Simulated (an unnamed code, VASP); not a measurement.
**MoW4: VASP beside the unnamed code**

```
Mo W
1.0
    -2.99496    2.99496    2.28882
     2.99496   -2.99496    2.28882
     2.99496    2.99496   -2.28882
Mo W
1 4
Direct
  0.50000 0.50000 0.00000
  0.10163 0.69942 0.80105
  0.69942 0.89837 0.59779
  0.30058 0.10163 0.40221
  0.89837 0.30058 0.19895
```

Alike in both runs: task single point; functional PBE; k mesh 12 × 12 × 12; occupations gaussian, width 0.1 eV; no spin polarisation.

|  | VASP | unnamed code |
| --- | --- | --- |
| version | VASP 6.6.1 | unnamed code |
| potentials or method | VASP PAW PBE potentials, release 64 (Mo_sv, W_sv) | scalar-relativistic, plane waves, PAW |
| plane-wave cutoff (eV) | 500 | 420 |
| valence electrons in the cell | 70 | 70 |

```csv
,VASP,unnamed code,unnamed code less VASP
gap on the k mesh at the Fermi level (eV),none,none,-
pressure (GPa),0.5,0.0,-0.49
"traceless stress, the component that is largest in VASP (GPa)",-0.18,0.00,+0.183
```

A gap of «none» marks a metal or a gap that the smearing closes.

Spin-orbit coupling is off throughout.

Cost of the runs:

- unnamed code: 37 s of wall time on 1 thread of an AMD EPYC 7R43 (Zen 3), started by `dft run input.yaml --threads 1 --pin off --max-ram 2560MiB --backend cpu --events-out ev --progress --plain --runs-dir out`.

Each run was timed once on a shared host, so it is rough. A run may also have computed things that aren't shown. The unnamed code was a development build.
